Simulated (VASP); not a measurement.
A run of VASP 6.6.1 is set up as follows.

Contents of INCAR:

```
SYSTEM = Cd2BiSb2
PREC = Accurate ; ENCUT = 500
EDIFF = 1E-6 ; ISMEAR = 0
SIGMA = 0.1 ; LREAL = .False.
LASPH = .True. ; NELM = 120
ALGO = Normal ; ISIF = 2
LWAVE = .False. ; LCHARG = .False.
GGA = PE ; NBANDS = 32
GGA_COMPAT = .False.
```

File KPOINTS:

```
Automatic mesh
0
Gamma
  6 6 6
  0 0 0
```

POSCAR

```
Cd2BiSb2
1.0
   -2.1368821906      2.1368821906      7.7784777085
    2.1368821906     -2.1368821906      7.7784777085
    2.1368821906      2.1368821906     -7.7784777085
Cd Sb Bi
2 2 1
Direct
    0.2500000000      0.7500000000      0.5000000000
    0.7500000000      0.2500000000      0.5000000000
    0.6057103748      0.6057103748      0.0000000000
    0.3942896252      0.3942896252      0.0000000000
    0.0000000000      0.0000000000      0.0000000000
```

Potentials or basis: VASP PAW PBE potentials, release 64 (Cd, Sb, Bi_d).

Run with:

```bash
$ cat potpaw_PBE.64/Cd/POTCAR potpaw_PBE.64/Sb/POTCAR potpaw_PBE.64/Bi_d/POTCAR > POTCAR
$ mpirun -np 1 vasp_std > vasp.out
```

Q: Estimate the largest force.

A: 0.032 eV/Å.

Q: Predict the pressure.

A: 0.1 GPa.

Q: Predict the band gap on the k mesh.

A: Zero (an odd number of electrons rules out a gap without spin polarisation).

Forces in eV/Å, atoms in the order of the input:
```
Cd   0.000  0.000  0.000
Cd   0.000  0.000  0.000
Sb   0.000  0.000 -0.032
Sb   0.000  0.000  0.032
Bi   0.000  0.000  0.000
```

Caveat: spin-orbit coupling is left out, which moves the levels of the heavy elements.

Time and hardware: a run of the PBE single point behind this (5 atoms in its input) took 3.6 min on one MPI rank of Intel Xeon 6975P-C (Granite Rapids). The host was shared with other jobs.
